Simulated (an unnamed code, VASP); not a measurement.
## Os3Br: VASP beside the unnamed code

```
Os Br
1.0
     4.08193    0.00000    0.00000
     0.00000    4.08193    0.00000
     0.00000    0.00000    4.08193
Os Br
3 1
Cartesian
  0.0000 2.0410 2.0410
  2.0410 0.0000 2.0410
  2.0410 2.0410 0.0000
  0.0000 0.0000 0.0000
```

Alike in both runs: task relaxation of cell and atoms; functional PBE; k mesh 4 × 4 × 4; occupations gaussian, width 0.1 eV; no spin polarisation.

|  | VASP | unnamed code |
| --- | --- | --- |
| version | VASP 6.6.1 | unnamed code |
| potentials or method | VASP PAW PBE potentials, release 64 (Os, Br) | scalar-relativistic, plane waves, PAW |
| plane-wave cutoff (eV) | 600 | 420 |
| valence electrons in the cell | 31 | 55 |

The unnamed code gave:

- gap on the k mesh at the Fermi level, each at its own relaxed structure (eV): none
- relaxed volume (Å³/atom): 15.43
- relaxed length of the cell vector where the two differ most in proportion (Å): 3.952

Task: Estimate VASP's values.

Result: gap on the k mesh at the Fermi level, each at its own relaxed structure (eV): none; relaxed volume (Å³/atom): 15.45; relaxed length of the cell vector where the two differ most in proportion (Å): 3.954.

A gap of «none» marks a metal or a gap that the smearing closes. VASP's potentials hold 31 valence electrons a cell and the unnamed code's 55, so a difference there can come from the potentials and not from the codes.

The k mesh is coarse, so the values compare programs but aren't converged. Spin-orbit coupling is off throughout.

Time and hardware:

- unnamed code: 4.1 s of wall time on 1 thread of an Intel Xeon 6975P-C (Granite Rapids), started by `dft run input.yaml --threads 1 --pin off --max-ram 2560MiB --backend cpu --events-out ev --progress --plain --runs-dir out`.

Each time is that of a single run on a host shared with other jobs, which can slow it. The unnamed code's time covers its whole relaxation, of 5 steps. The unnamed code was a development build. These times show the scale of the cost.
